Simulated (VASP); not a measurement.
# CaS (Oldhamite): single point with RPBE

CaS (Oldhamite):

```xyz
2
Lattice="0.0000 2.8430 2.8430 2.8430 0.0000 2.8430 2.8430 2.8430 0.0000" Properties=species:S:1:pos:R:3 pbc="T T T"
Ca    0.0000    0.0000    0.0000
S     2.8430    2.8430    2.8430
```

* Program: VASP 6.6.1
* Task: single point
* Functional: RPBE
* Potentials or basis: VASP PAW PBE potentials, release 64 (Ca_sv, S)
* Cutoff: 500 eV
* k mesh: 8 × 8 × 8
* Occupations: gaussian, width 0.02 eV
* Spin: no spin polarisation

* Pressure: 3.2 GPa
* Band gap on the k mesh: 2.47 eV, indirect (least direct gap 3.27 eV)

Levels at points of the mesh, in eV from the valence-band top:
```tsv
k point	band 5	band 6	band 7	band 8	band 9	band 10	band 11	band 12
(0.00, 0.00, 0.00)	-11.32	0.00	0.00	0.00	4.27	4.27	4.27	4.37
(0.50, 0.00, 0.00)	-10.52	-3.05	-1.15	-1.15	5.36	6.17	6.30	6.30
(0.50, 0.50, 0.00)	-10.70	-2.25	-0.80	-0.80	2.47	5.66	6.20	6.86
```

Run time: 34 s on 1 thread of Intel Xeon 8259CL (shared host), peak memory 0.17 GiB.

Caveat: the PAW data sets were made with another functional, which shifts forces and pressure a little. A k mesh can miss the band edges.
